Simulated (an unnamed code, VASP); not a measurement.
## Zn3F in VASP and in the unnamed code

```
Zn F
1.0
     4.88958    0.00000    0.00000
     0.00000    4.88958    0.00000
     0.00000    0.00000    2.63789
Zn F
3 1
Direct
  0.00000 0.00000 0.50000
  0.00000 0.50000 0.50000
  0.50000 0.00000 0.50000
  0.50000 0.50000 0.00000
```

Alike in both runs: functional PBE; k mesh 10 × 10 × 18; occupations gaussian, width 0.1 eV; no spin polarisation.

The unnamed code relaxed the structure, and its values are those at the end. VASP's run is a single point on that final structure, the one shown.

|  | VASP | unnamed code |
| --- | --- | --- |
| version | VASP 6.6.1 | unnamed code |
| potentials or method | VASP PAW PBE potentials, release 64 (Zn, F) | scalar-relativistic, plane waves, PAW |
| plane-wave cutoff (eV) | 520 | 420 |
| valence electrons in the cell | 43 | 43 |

```tsv
	VASP	unnamed code	unnamed code less VASP
gap on the k mesh at the Fermi level (eV)	none	none	-
pressure (GPa)	0.2	0.0	-0.17
```

A gap of «none» marks a metal or a gap that the smearing closes.

Time and hardware:

|  | VASP | unnamed code |
| --- | --- | --- |
| wall time | not given | 186 s |
| run on | 1 core | 1 thread |
| processor | Intel Xeon 6975P-C (Granite Rapids) | Arm Neoverse V1 |
| launch command | `mpirun -np 1 vasp_std > vasp.out` | `dft run input.yaml --threads 1 --pin off --max-ram 2560MiB --backend cpu --events-out ev --progress --plain --runs-dir out` |

Each time is that of a single run on a host shared with other jobs, which can slow it. The unnamed code's time covers its whole relaxation, of 7 steps. The unnamed code was a development build. These times show the scale of the cost.
